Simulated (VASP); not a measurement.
A run of VASP 6.6.1 is set up as follows.

INCAR

```
ALGO = Normal
EDIFF = 1E-6
ENCUT = 520
GGA = PS
GGA_COMPAT = False
ISIF = 2
ISMEAR = 0
LASPH = True
LCHARG = True
LNONCOLLINEAR = True
LORBIT = 11
LORBMOM = True
LREAL = False
LSORBIT = True
LVHAR = True
LWAVE = False
MAGMOM = 0 0 0 0 0 0 0 0 0 0 0 0
NBANDS = 50
NELM = 150
PREC = Accurate
SIGMA = 0.01
```

KPOINTS

```
k-points
0
Gamma
  6 6 4
```

File POSCAR:

```
CdSe
1.0
    4.3000000000      0.0000000000      0.0000000000
   -2.1500000000      3.7239100000      0.0000000000
    0.0000000000      0.0000000000      7.0200000000
Cd Se
2 2
Direct
    0.3333333333      0.6666666667      0.0000000000
    0.6666666667      0.3333333333      0.5000000000
    0.3333333333      0.6666666667      0.3850000000
    0.6666666667      0.3333333333      0.8850000000
```

Potentials or basis: VASP PAW PBE potentials, release 64 (Cd, Se).

Launch:

```bash
$ cat potpaw_PBE.64/Cd/POTCAR potpaw_PBE.64/Se/POTCAR > POTCAR
$ mpirun -np 1 vasp_ncl > vasp.out
```

Task: Estimate the pressure.

Result: 0.5 GPa.

Task: Predict the largest force.

Result: 0.275 eV/Å.

Forces on the atoms (eV/Å):
```
Cd   0.000  0.000  0.275
Cd   0.000  0.000  0.275
Se   0.000  0.000 -0.275
Se   0.000  0.000 -0.275
```

Caveat: the PAW data sets were made with another functional, which shifts forces and pressure a little.

Timing: the PBEsol single point with spin-orbit coupling behind this (4 atoms in its input) took 3.6 min of wall time on one MPI rank of Intel Xeon Platinum 8488C (Sapphire Rapids). The host was shared, so the time is rough.
